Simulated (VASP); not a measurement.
# H10SO4 in VASP: notebook

Runs on H10SO4. Level: PBE+D3(BJ). Tasks: single point.

All numbers are computed with VASP 6.6.1; they aren't measurements. Logs are shortened: lines on timing, memory, paths and dates and some standing lists are left out, and cuts for length are marked.

## (1) The cell of the first run

The cell holds an amorphous packing of atoms, 15 atoms: a = 5.646 Å, b = 5.646 Å, c = 5.646 Å, α = 90.00°, β = 90.00°, γ = 90.00°.

## (2) Single point, PBE+D3(BJ)

Input file INCAR:

```
SYSTEM = H10SO4
ALGO     = Normal         ! electronic algorithm
EDIFF    = 1E-6           ! SCF threshold, eV
ENCUT    = 520            ! plane-wave cutoff, eV
GGA      = PE             ! functional
ISIF     = 2              ! what is computed and relaxed
ISMEAR   = -1             ! smearing method
IVDW     = 12             ! dispersion correction
LASPH    = .True.         ! aspherical terms in the spheres
LCHARG   = .False.        ! write CHGCAR
LREAL    = Auto         
LWAVE    = .False.        ! write WAVECAR
NBANDS   = 33             ! bands
NELM     = 60             ! most SCF steps
PREC     = Accurate       ! precision mode
SIGMA    = 0.02           ! smearing width, eV
```

Input file KPOINTS:

```
k-points
0
Gamma
  1 1 1
  0 0 0
```

Input file POSCAR:

```
H10SO4
1.0
    5.6462160000      0.0000000000      0.0000000000
    0.0000000000      5.6462160000      0.0000000000
    0.0000000000      0.0000000000      5.6462160000
O H S
4 10 1
Direct
    0.8328941011      0.5451615737      0.7659820312
    0.3022555283      0.7214743467      0.1790225524
    0.1970169048      0.8992394198      0.7768388599
    0.6618237772      0.8307333620      0.4241070480
    0.7560284622      0.6329371742      0.6307941460
    0.8595314101      0.3847709687      0.7010004577
    0.2449250967      0.7795486393      0.0273634590
    0.2501675458      0.5548494780      0.1872050237
    0.2965348828      0.8758255086      0.6338935669
    0.0741204375      0.7811426272      0.7445163274
    0.5496070288      0.7572150977      0.2842080431
    0.7644234652      0.9393016491      0.3425125783
    0.8137662463      0.4486898836      0.2676659908
    0.9487238887      0.2726250643      0.0277885224
    0.9896716668      0.2800990965      0.2618745014
```

Potentials or basis: VASP PAW PBE potentials, release 64 (O, H, S).

Run with:

```console
$ cat potpaw_PBE.64/O/POTCAR potpaw_PBE.64/H/POTCAR potpaw_PBE.64/S/POTCAR > POTCAR
$ mpirun -np 1 vasp_gam > vasp.out
```

OUTCAR:

```text
SYSTEM = H10SO4
   EDIFF = 1E-6
   ENCUT = 520
   GGA = PE
   ISIF = 2
   ISMEAR = -1
   IVDW = 12
   LASPH = .True.
   LREAL = Auto
   NELM = 60
   PREC = Accurate
 IVDW          = 12

 ion  position               nearest neighbor table
   1  0.833  0.545  0.766-   6 0.99   5 1.01
   2  0.302  0.721  0.179-   7 0.97   8 0.99
   3  0.197  0.899  0.777-  10 0.98   9 0.99
   4  0.662  0.831  0.424-  12 0.96  11 1.09
   5  0.756  0.633  0.631-   1 1.01
   6  0.860  0.385  0.701-   1 0.99
   7  0.245  0.780  0.027-   2 0.97
   8  0.250  0.555  0.187-   2 0.99
   9  0.297  0.876  0.634-   3 0.99
  10  0.074  0.781  0.745-   3 0.98
  11  0.550  0.757  0.284-   4 1.09
  12  0.764  0.939  0.343-   4 0.96
  13  0.814  0.449  0.268-  15 1.38
  14  0.949  0.273  0.028-  15 1.34
  15  0.990  0.280  0.262-  14 1.34  13 1.38

  LATTYP: Found a simple cubic cell.
 ALAT       =     5.6462160000

  Lattice vectors:

 A1 = (   5.6462160000,   0.0000000000,   0.0000000000)
 A2 = (   0.0000000000,   5.6462160000,   0.0000000000)
 A3 = (   0.0000000000,   0.0000000000,   5.6462160000)

Analysis of symmetry for initial positions (statically):
=====================================================================
 Subroutine PRICEL returns:
 Original cell was already a primitive cell.

 Routine SETGRP: Setting up the symmetry group for a
 simple cubic supercell.

 Subroutine GETGRP returns: Found  1 space group operations
 (whereof  1 operations were pure point group operations)
 out of a pool of 48 trial point group operations.

The static configuration has the point symmetry C_1 .

Analysis of symmetry for dynamics (positions and initial velocities):
=====================================================================
 Subroutine PRICEL returns:
 Original cell was already a primitive cell.

 Routine SETGRP: Setting up the symmetry group for a
 simple cubic supercell.

 Subroutine GETGRP returns: Found  1 space group operations
 (whereof  1 operations were pure point group operations)
 out of a pool of 48 trial point group operations.

The dynamic configuration has the point symmetry C_1 .

 Subroutine INISYM returns: Found  1 space group operations
[... 109 lines left out ...]
   PSTRESS=    0.0 pullay stress
   NELECT =      40.0000    total number of electrons
   NUPDOWN=      -1.0000    fix difference up-down
   EMIN   =  10.00;   EMAX   =-10.00  energy-range for DOS
   EFERMI =   0.00;   METHOD = LEGACY
   ISMEAR =    -1;   SIGMA  =   0.02  broadening in eV -4-tet -1-fermi 0-gaus
   EFERMI_NEDOS =   21; number of points for ismear=-14 and -15
   IALGO  =     38    algorithm
   IMIX   =      4    mixing-type and parameters
     AMIX     =   0.40;   BMIX     =  1.00
     AMIX_MAG =   1.60;   BMIX_MAG =  1.00
  volume/ion in A,a.u.               =      12.00        80.98
  Fermi-wavevector in a.u.,A,eV,Ry     =   0.991602  1.873856 13.378259  0.983274
  Thomas-Fermi vector in A             =   2.123355
   LORBIT       =      0    0 simple, 1 ext, 2 COOP (PROOUT), +10 PAW based schemes
   GGA     = PE    functional components
   LHFCALC =     F    Hartree Fock is set to
   AEXX    =    0.0000 exact exchange contribution
   IVDW    =    12    specifies the selected vdW correction
   LEPSILON=     F    determine dielectric tensor
   LRPA    =     F    only Hartree local field effects (RPA)
 non-spin polarized calculation
  energy-cutoff  :      520.00
  volume of cell :      180.00
 maximum number of plane-waves:      2473
 NGX is ok and might be reduce to    42
   NGX = 21   NGY = 21   NGZ = 21

 number of electron      40.0000013 magnetization

 Free energy of the ion-electron system (eV)
  ---------------------------------------------------
  ext. energy  EPLUGINS =         0.00000000
  ---------------------------------------------------
  free energy    TOTEN  =       -69.14032734 eV

  energy without entropy =      -69.14032734  energy(sigma->0) =      -69.14032734

 E-fermi :  -2.6954     XC(G=0):  -6.5099

 val. band max:       -3.2128970881   @ k =   0.0000   0.0000   0.0000
 cond. band min:       1.2732380913   @ k =   0.0000   0.0000   0.0000
 fundamental gap:      4.4861351795
 Fermi energy:        -2.6954076340

 k-point     1 :       0.0000    0.0000    0.0000
  band No.  band energies     occupation
      1     -22.2834      2.00000
      2     -21.7459      2.00000
      3     -21.5981      2.00000
      4     -20.9873      2.00000
      5     -15.4587      2.00000
      6     -10.0949      2.00000
[... 24 lines left out ...]
     31       7.8445      0.00000
     32       8.2626      0.00000
 [bands above 32 left out]

------------------------ aborting loop because EDIFF is reached ----------------------------------------

 Edisp (eV)   -0.58018

 E8    (eV) :    -0.1339

  FORCE on cell =-STRESS in cart. coord.  units (eV):
  Direction    XX          YY          ZZ          XY          YZ          ZX
  --------------------------------------------------------------------------------------
  -------------------------------------------------------------------------------------
  Total       0.72398    -0.13954     0.45959     1.19635    -1.88732     0.12162
  in kB       6.44417    -1.24203     4.09077    10.64873   -16.79905     1.08251
  external pressure =        3.10 kB  Pullay stress =        0.00 kB

 VOLUME and BASIS-vectors are now :
 -----------------------------------------------------------------------------
  energy-cutoff  :      520.00
  volume of cell :      180.00
      direct lattice vectors                 reciprocal lattice vectors
     5.646216000  0.000000000  0.000000000     0.177109767  0.000000000  0.000000000
     0.000000000  5.646216000  0.000000000     0.000000000  0.177109767  0.000000000
     0.000000000  0.000000000  5.646216000     0.000000000  0.000000000  0.177109767

 POSITION                                       TOTAL-FORCE (eV/Angst)
 -----------------------------------------------------------------------------------
      4.70270      3.07810      4.32490        -0.045165     -0.274387     -0.527190
      1.70660      4.07360      1.01080         0.382056     -1.011404      1.164415
      1.11240      5.07730      4.38620         0.071391      0.101509     -1.310453
      3.73680      4.69050      2.39460        -1.525416     -1.786453     -1.082645
      4.26870      3.57370      3.56160         0.099117      0.122584      0.167392
      4.85310      2.17250      3.95800        -0.065937      0.477516      0.177865
      1.38290      4.40150      0.15450         0.308063      0.558372     -0.972601
      1.41250      3.13280      1.05700        -0.125160      0.198915      0.164003
      1.67430      4.94510      3.57910         0.132435      0.421641      0.638618
      0.41850      4.41050      4.20370        -0.656850     -0.262881      0.139661
      3.10320      4.27540      1.60470         0.558616      1.181335      1.646991
      4.31610      5.30350      1.93390         0.716437      0.687033     -0.212279
      4.59470      2.53340      1.51130         0.508880     -0.125468      0.248751
      5.35670      1.53930      0.15690         0.248057     -0.340951     -0.029488
      5.58790      1.58150      1.47860        -0.606523      0.052639     -0.213041
 -----------------------------------------------------------------------------------
    total drift:                                0.001608      0.004441     -0.002101

  FREE ENERGIE OF THE ION-ELECTRON SYSTEM (eV)
  ---------------------------------------------------
  free  energy   TOTEN  =       -69.7205072654 eV

  energy  without entropy=      -69.7205072654  energy(sigma->0) =      -69.72050727
```

Wall time 15 s (1 thread of Intel Xeon Platinum 8488C (Sapphire Rapids), shared host); peak memory 0.24 GiB.

Results:

| Property | Result |
| --- | --- |
| Free energy | -69.7205 eV |
| Pressure | 0.3 GPa |
| Largest force | 2.587 eV/Å |
| Band gap on the k mesh | 4.49 eV |
| Dispersion energy per atom | -0.039 eV |

Forces on the atoms (eV/Å):
```
O   -0.045 -0.274 -0.527
O    0.382 -1.011  1.164
O    0.071  0.102 -1.310
O   -1.525 -1.786 -1.083
H    0.099  0.123  0.167
H   -0.066  0.478  0.178
H    0.308  0.558 -0.973
H   -0.125  0.199  0.164
H    0.132  0.422  0.639
H   -0.657 -0.263  0.140
H    0.559  1.181  1.647
H    0.716  0.687 -0.212
H    0.509 -0.125  0.249
H    0.248 -0.341 -0.029
S   -0.607  0.053 -0.213
```

Caveat: the k points lie up to 1.11 Å⁻¹ apart.

## (3) Single point, PBE+D3(BJ)

Input file INCAR:

```
SYSTEM = H10SO4
PREC     = Accurate       ! precision mode
ENCUT    = 520            ! plane-wave cutoff, eV
EDIFF    = 1E-7           ! SCF threshold, eV
ISMEAR   = -1             ! smearing method
SIGMA    = 0.02           ! smearing width, eV
LREAL    = Auto         
LASPH    = .TRUE.         ! aspherical terms in the spheres
NELM     = 100            ! most SCF steps
ALGO     = Normal         ! electronic algorithm
ISIF     = 2              ! what is computed and relaxed
LWAVE    = .FALSE.        ! write WAVECAR
LCHARG   = .TRUE.         ! write CHGCAR
GGA      = PE             ! functional
IVDW     = 12             ! dispersion correction
LELF     = .TRUE.         ! ELF
LVHAR    = .TRUE.       
NBANDS   = 33             ! bands
```

Input file KPOINTS:

```
regular mesh
0
G
  1 1 1
  0 0 0
```

Input file POSCAR:

```
H10SO4
1.0
    5.6462160000      0.0000000000      0.0000000000
    0.0000000000      5.6462160000      0.0000000000
    0.0000000000      0.0000000000      5.6462160000
O H S
4 10 1
Direct
    0.7829845688      0.5344641438      0.7578881148
    0.3251558212      0.7398583405      0.1693877811
    0.1717964740      0.9210416321      0.7333584121
    0.6480800593      0.8488694021      0.4614949198
    0.7246091896      0.6261184482      0.6184141733
    0.8551922208      0.3883308750      0.7022225150
    0.2743607400      0.7868278507      0.0064645065
    0.2529658802      0.5876856287      0.1933684436
    0.3258111273      0.9031889676      0.6539955255
    0.0632813197      0.8081872886      0.6632052334
    0.5284601227      0.8052472665      0.3430616186
    0.7289306679      0.9932847061      0.4211847368
    0.8647384372      0.3752955962      0.0911229751
    1.0547949281      0.0531860630      0.1055928431
    1.0016619981      0.2379115500      0.2548963766
```

Potentials or basis: VASP PAW PBE potentials, release 64 (O, H, S).

Run with:

```console
$ cat potpaw_PBE.64/O/POTCAR potpaw_PBE.64/H/POTCAR potpaw_PBE.64/S/POTCAR > POTCAR
$ mpirun -np 1 vasp_gam > vasp.out
```

OUTCAR:

```text
SYSTEM = H10SO4
   PREC = Accurate
   ENCUT = 520
   EDIFF = 1E-7
   ISMEAR = -1
   LREAL = Auto
   LASPH = .TRUE.
   NELM = 100
   ISIF = 2
   GGA = PE
   IVDW = 12
 IVDW          = 12

 ion  position               nearest neighbor table
   1  0.783  0.534  0.758-   6 0.97   5 1.00
   2  0.325  0.740  0.169-   8 0.96   7 1.00
   3  0.172  0.921  0.733-  10 0.97   9 0.98
   4  0.648  0.849  0.461-  12 0.96  11 0.98
   5  0.725  0.626  0.618-   1 1.00
   6  0.855  0.388  0.702-   1 0.97
   7  0.274  0.787  0.006-   2 1.00
   8  0.253  0.588  0.193-   2 0.96
   9  0.326  0.903  0.654-   3 0.98
  10  0.063  0.808  0.663-   3 0.97
  11  0.528  0.805  0.343-   4 0.98
  12  0.729  0.993  0.421-   4 0.96
  13  0.865  0.375  0.091-  15 1.43
  14  0.055  0.053  0.106-  15 1.37
  15  0.002  0.238  0.255-  14 1.37  13 1.43

[... 224 lines left out ...]
     31       7.6846      0.00000
     32       8.3745      0.00000
 [bands above 32 left out]

------------------------ aborting loop because EDIFF is reached ----------------------------------------

 Edisp (eV)   -0.57656

 E8    (eV) :    -0.1328

  FORCE on cell =-STRESS in cart. coord.  units (eV):
  Direction    XX          YY          ZZ          XY          YZ          ZX
  --------------------------------------------------------------------------------------
  -------------------------------------------------------------------------------------
  Total       0.48857     0.40933    -0.03861     1.86154     0.37619     0.28216
  in kB       4.34880     3.64347    -0.34364    16.56955     3.34848     2.51150
  external pressure =        2.55 kB  Pullay stress =        0.00 kB

 VOLUME and BASIS-vectors are now :
 -----------------------------------------------------------------------------
  energy-cutoff  :      520.00
  volume of cell :      180.00
      direct lattice vectors                 reciprocal lattice vectors
     5.646216000  0.000000000  0.000000000     0.177109767  0.000000000  0.000000000
     0.000000000  5.646216000  0.000000000     0.000000000  0.177109767  0.000000000
     0.000000000  0.000000000  5.646216000     0.000000000  0.000000000  0.177109767

 POSITION                                       TOTAL-FORCE (eV/Angst)
 -----------------------------------------------------------------------------------
      4.42090      3.01770      4.27920         0.322342     -0.323315      0.369205
      1.83590      4.17740      0.95640        -0.320036      0.541911     -0.728724
      0.97000      5.20040      4.14070         0.479237      0.313772      0.429373
      3.65920      4.79290      2.60570        -0.236410     -0.646833      1.237970
      4.09130      3.53520      3.49170         0.131156      0.083512      0.162726
      4.82860      2.19260      3.96490        -0.060785      0.000261     -0.260935
      1.54910      4.44260      0.03650         0.248809      0.056477      0.248871
      1.42830      3.31820      1.09180        -0.356660     -1.015008      0.179525
      1.83960      5.09960      3.69260        -0.079959      0.063610     -0.177096
      0.35730      4.56320      3.74460        -0.238773     -0.383685     -0.037934
      2.98380      4.54660      1.93700        -0.265084      0.199683     -0.923188
      4.11570      5.60830      2.37810         0.404077      0.709507     -0.537845
      4.88250      2.11900      0.51450         0.797953     -0.937255      0.768376
      0.30938      0.30030      0.59620        -0.251404      0.659999      0.155788
      0.00938      1.34330      1.43920        -0.574463      0.677364     -0.886112
 -----------------------------------------------------------------------------------
    total drift:                                0.006351      0.001309     -0.000470

  FREE ENERGIE OF THE ION-ELECTRON SYSTEM (eV)
  ---------------------------------------------------
  free  energy   TOTEN  =       -69.9595963423 eV

  energy  without entropy=      -69.9595963423  energy(sigma->0) =      -69.95959634
```

Run time: 18 s. Hardware: 1 thread of Intel Xeon Platinum 8488C (Sapphire Rapids), shared host; peak memory 0.24 GiB.

Results:

* Free energy: -69.9596 eV
* Pressure: 0.3 GPa
* Largest force: 1.451 eV/Å
* Band gap on the k mesh: 4.48 eV
* Dispersion energy per atom: -0.038 eV

Forces in eV/Å, atoms in the order of the input:
```
O    0.322 -0.323  0.369
O   -0.320  0.542 -0.729
O    0.479  0.314  0.429
O   -0.236 -0.647  1.238
H    0.131  0.084  0.163
H   -0.061  0.000 -0.261
H    0.249  0.056  0.249
H   -0.357 -1.015  0.180
H   -0.080  0.064 -0.177
H   -0.239 -0.384 -0.038
H   -0.265  0.200 -0.923
H    0.404  0.710 -0.538
H    0.798 -0.937  0.768
H   -0.251  0.660  0.156
S   -0.574  0.677 -0.886
```

Caveat: the k points lie up to 1.11 Å⁻¹ apart.

## (4) Single point, PBE+D3(BJ)

Input file INCAR:

```
PREC = Accurate
ENCUT = 520
EDIFF = 1E-7
ISMEAR = -1
SIGMA = 0.02
LREAL = Auto
LASPH = True
NELM = 100
ALGO = Normal
ISIF = 2
LWAVE = False
LCHARG = True
GGA = PE
IVDW = 12
LELF = True
LVHAR = True
NBANDS = 33
```

Input file KPOINTS:

```
regular mesh
0
Gamma
  1 1 1
```

Input file POSCAR:

```
H10SO4
1.0
    5.6462160000      0.0000000000      0.0000000000
    0.0000000000      5.6462160000      0.0000000000
    0.0000000000      0.0000000000      5.6462160000
O H S
4 10 1
Direct
    0.7750146293      0.5229520089      0.7798851479
    0.2525762387      0.7093246167      0.1669259554
    0.1594696342      0.8762328611      0.7548949597
    0.6380202245      0.8392877637      0.4448820236
    0.7053573579      0.6214427503      0.6482394581
    0.7819219102      0.3630573113      0.7125657254
    0.2447302760      0.7574276294     -0.0014700111
    0.2143382400      0.5393523733      0.1806873843
    0.2800813855      0.9082011740      0.6343363414
    0.0256986272      0.7633430956      0.7061366409
    0.5153539999      0.7884218386      0.3502168532
    0.7279565642      0.9370523551      0.3226054405
    0.9201737943      0.3445139187      0.0690728091
    1.1808439493      0.1106936044      0.1548470693
    0.9964018380      0.2371499780      0.2649030785
```

Run with:

```console
$ cat potpaw_PBE.64/O/POTCAR potpaw_PBE.64/H/POTCAR potpaw_PBE.64/S/POTCAR > POTCAR
$ mpirun -np 1 vasp_gam > vasp.out
```

Wall time 17 s (1 thread of Intel Xeon Platinum 8488C (Sapphire Rapids), shared host); peak memory 0.24 GiB.

The run converged. Its results:

```
Free energy                : -69.5778 eV
Pressure                   : 0.0 GPa
Largest force              : 4.200 eV/Å
Band gap on the k mesh     : 4.32 eV
Dispersion energy per atom : -0.038 eV
```

Forces in eV/Å, atoms in the order of the input:
```
O   -0.158  0.018 -0.639
O    0.690 -0.319  0.696
O   -1.076 -0.240 -0.247
O    2.917  1.999  0.752
H    0.263 -0.154  0.401
H    0.074  0.264  0.015
H   -0.136 -0.168 -0.175
H    0.057  0.530 -0.037
H   -0.559 -0.497 -0.129
H    1.604  0.946  0.073
H   -3.235 -1.623 -2.130
H    0.008 -0.527  1.374
H   -0.157  0.207 -0.412
H   -1.133  0.479  0.381
S    0.841 -0.913  0.077
```

Stress tensor (GPa, compression positive):
```
 0.11  0.35  2.35
 0.35 -1.29  0.56
 2.35  0.56  1.25
```

Levels at points of the mesh, in eV from the valence-band top:
```
           k point  band 18  band 19  band 20  band 21  band 22  band 23
(0.00, 0.00, 0.00)    -0.81    -0.33     0.00     4.32     5.98     7.42
```

Caveat: the k points lie up to 1.11 Å⁻¹ apart.
